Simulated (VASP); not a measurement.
Wanted: the native input for a VASP 6.6.1 run.

```yaml
Task: single point
Functional: PBEsol
Potentials_or_basis: VASP PAW PBE potentials, release 64 (Cu)
Cutoff: 520 eV
k_mesh: 6 × 6 × 6
Occupations: gaussian, width 0.1 eV
Spin: collinear spin
Starting_moments: "[1.0, 1.0, 1.0] μB"
Dipole_correction: no
Further_INCAR_settings: ALGO = Normal; EDIFF = 1e-06; NBANDS = 28
```

The structure of Cu lies in POSCAR:

```
Cu
1.0
    4.0710278046     -4.0793372044      0.0000000000
    4.0710278046      4.0793372044      0.0000000000
   -0.1642600735      0.0000000000      5.7641114027
Cu
3
Direct
    0.0121030000      0.0121030000      0.5014960000
    0.4950310000      0.0120660000      0.0004950000
    0.0120660000      0.4950310000      0.0004950000
```

The input as run:

INCAR

```
  ALGO = Normal
  EDIFF = 1E-6
  ENCUT = 520
  GGA = PS
  GGA_COMPAT = F
  ISIF = 2
  ISMEAR = 0
  ISPIN = 2
  LASPH = T
  LCHARG = F
  LMAXMIX = 4
  LORBIT = 11
  LREAL = F
  LWAVE = F
  MAGMOM = 1 1 1
  NBANDS = 28
  NELM = 200
  PREC = Accurate
  SIGMA = 0.1
```

KPOINTS

```
k-points
0
Gamma
  6 6 6
```

Potentials or basis: VASP PAW PBE potentials, release 64 (Cu).

Launch:

```bash
$ cat potpaw_PBE.64/Cu/POTCAR > POTCAR
$ mpirun -np 1 vasp_std > vasp.out
```

Results of the run:

```yaml
Pressure: -3.5 GPa
Largest_force: 0.160 eV/Å
Net_moment: 0.00 μB per cell
Valence_electrons_inside_the_program's_atomic_spheres: Cu 9.70
```

Caveat: the PAW data sets were made with another functional, which shifts forces and pressure a little.

Run time: 21 min on 1 thread of Intel Xeon 8259CL (shared host), peak memory 0.72 GiB.
